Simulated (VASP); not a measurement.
Wanted: the native input for a VASP 6.6.1 run.

```
Task                   : single point
Functional             : PBE
Potentials or basis    : VASP PAW PBE potentials, release 64 (Mo_sv)
Cutoff                 : 500 eV
k mesh                 : 4 × 4 × 4
Occupations            : gaussian, width 0.1 eV
Spin                   : no spin polarisation
Dipole correction      : no
Further INCAR settings : ALGO = Normal; EDIFF = 1e-06; NBANDS = 28
```

The structure of Mo lies in POSCAR:

```
Mo
1.0
    4.6793157700      0.0000000000      0.0000000000
    0.0000000000      4.6793157700      0.0000000000
    0.0000000000      0.0000000000      4.6793157700
Mo
3
Direct
    0.0000000000      0.5000000000      0.5000000000
    0.5000000000      0.0000000000      0.5000000000
    0.5000000000      0.5000000000      0.0000000000
```

The cell was generated, and may not be a known phase.

The input as run:

INCAR

```
PREC = Accurate
ENCUT = 500
EDIFF = 1E-6
ISMEAR = 0
SIGMA = 0.1
LREAL = F
LASPH = T
NELM = 120
ALGO = Normal
ISIF = 2
LWAVE = F
LCHARG = F
GGA = PE
NBANDS = 28
GGA_COMPAT = F
```

KPOINTS

```
regular mesh
0
Gamma
  4 4 4
```

Potentials or basis: VASP PAW PBE potentials, release 64 (Mo_sv).

The run is started by

```sh
$ cat potpaw_PBE.64/Mo_sv/POTCAR > POTCAR
$ mpirun -np 1 vasp_std > vasp.out
```

It gave:

The pressure is -29.1 GPa and the band gap on the k mesh is zero (bands 21 and 22 overlap by 0.84 eV).

Caveat: the cell stands under tension.

Wall time 23 s on 1 thread of Intel Xeon 8481C (shared host), peak memory 0.2 GiB.
